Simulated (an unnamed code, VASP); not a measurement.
## KBr in VASP and in the unnamed code

INCAR

```
SYSTEM = KBr
PREC = Accurate
ENCUT = 600
EDIFF = 1E-7
ISMEAR = -1
SIGMA = 0.05
LREAL = .FALSE.
LASPH = .TRUE.
NELM = 60
ALGO = Normal
ISIF = 3
LWAVE = .FALSE.
LCHARG = .FALSE.
GGA = RE
IVDW = 13
IBRION = 2
NSW = 60
EDIFFG = -0.01
```

The input KPOINTS:

```
regular mesh
0
G
  7 7 7
  0 0 0
```

File POSCAR:

```
KBr
1.0
    0.0000000000      3.3000000000      3.3000000000
    3.3000000000      0.0000000000      3.3000000000
    3.3000000000      3.3000000000      0.0000000000
Br K
1 1
Direct
    0.5000000000      0.5000000000      0.5000000000
    0.0000000000      0.0000000000      0.0000000000
```

Contents of input.yaml:

```yaml
crystal:
  lattice:
    - [0.0, 3.3, 3.3]
    - [3.3, 0.0, 3.3]
    - [3.3, 3.3, 0.0]
  atoms:
    - { symbol: Br, position: [0.5, 0.5, 0.5] }
    - { symbol: K, position: [0.0, 0.0, 0.0] }
hamiltonian:
  xc: revpbe
  pseudopotentials: { kind: paw }
  dispersion: d4
kpoints:
  mp_grid: { grid: [7, 7, 7] }
scf:
  occupations: { method: fermi_dirac, width: 0.05 }
output:
  forces: true
  stress: true
relax:
  f_tol: 0.01
  max_steps: 40
  cell: { stress_tol: 0.05 }
```

Alike in both runs: task relaxation of cell and atoms; functional revPBE; dispersion D4; k mesh 7 × 7 × 7; occupations fermi-dirac, width 0.05 eV; no spin polarisation.

|  | VASP | unnamed code |
| --- | --- | --- |
| version | VASP 6.6.1 | unnamed code |
| potentials or method | VASP PAW PBE potentials, release 64 (Br, K_sv) | unnamed-code PAW |
| plane-wave cutoff (eV) | 600 | 420 |
| valence electrons in the cell | 16 | 16 |

VASP gave:

- relaxed volume (Å³/atom): 38.22
- relaxed length of the cell vector where the two differ most in proportion (Å): 4.764

Q: Estimate the unnamed code's values.

A: Relaxed volume (Å³/atom): 37.99; relaxed length of the cell vector where the two differ most in proportion (Å): 4.754.

VASP's potentials were made for PBE, not for revPBE.

Noted on the unnamed code's run: odd divisions of the mesh miss points on the zone boundary, where band edges often lie, so the gap on the mesh can be too wide; the plane-wave basis is chosen anew once the cell has moved, so the energies of steps on either side of that aren't comparable.

Cost of the runs:

- unnamed code: 2.5 s of wall time on 2 threads of an Arm Neoverse V1, started by `dft run input.yaml --threads 2 --pin off --max-ram 5632MiB --backend cpu --events-out ev --progress --plain --runs-dir out`.

Each time is that of a single run on a shared host, so it is rough. The unnamed code's time covers its whole relaxation, of 4 steps. The unnamed code was a development build.
